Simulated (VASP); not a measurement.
# TiN: single point with r2SCAN

Crystal: TiN.

```
Ti N
1.0
     0.00000    2.12377    2.12377
     2.12377    0.00000    2.12377
     2.12377    2.12377    0.00000
Ti N
1 1
Direct
  0.50000 0.50000 0.50000
  0.00000 0.00000 0.00000
```

| Quantity | Value |
| --- | --- |
| Program | VASP 6.6.1 |
| Task | single point |
| Functional | r2SCAN |
| Potentials or basis | VASP PAW PBE potentials, release 64 (Ti_sv, N) |
| Cutoff | 520 eV |
| k mesh | 14 × 14 × 14 |
| Occupations | gaussian, width 0.05 eV |
| Spin | collinear spin |
| Starting moments | [1.0, 0.0] μB |

The pressure is -1.5 GPa and the net moment is 0.00 μB per cell. The valence electrons inside the program's atomic spheres are Ti 10.33; N 3.79.

Levels at points of the mesh, in eV from the Fermi level:
Spin up:
```csv
k point,band 5,band 6,band 7,band 8,band 9,band 10,band 11,band 12,band 13,band 14
"(0.00, 0.00, 0.00)",-18.24,-2.39,-2.39,-2.39,-0.63,-0.63,-0.63,0.57,0.57,5.80
"(0.50, 0.00, 0.00)",-15.83,-8.49,-5.90,-5.90,1.71,1.71,2.40,5.88,5.88,6.42
"(0.50, 0.50, 0.00)",-16.89,-6.27,-3.62,-3.62,-3.09,1.64,2.41,2.41,3.65,11.09
```
Spin down:
| k point | band 7 | band 8 | band 9 | band 10 | band 11 | band 12 |
| --- | --- | --- | --- | --- | --- | --- |
| (0.00, 0.00, 0.00) | -2.39 | -2.39 | -0.63 | -0.63 | -0.63 | 0.57 |
| (0.50, 0.00, 0.00) | -5.90 | -5.90 | 1.71 | 1.71 | 2.40 | 5.88 |
| (0.50, 0.50, 0.00) | -3.62 | -3.62 | -3.09 | 1.64 | 2.41 | 2.41 |

Run time: 3.9 min on 1 thread of Intel(R) Xeon(R) Platinum 8488C (Sapphire Rapids), on a shared host, peak memory 0.19 GiB.

Caveat: the PAW data sets were made with another functional, which shifts forces and pressure a little.
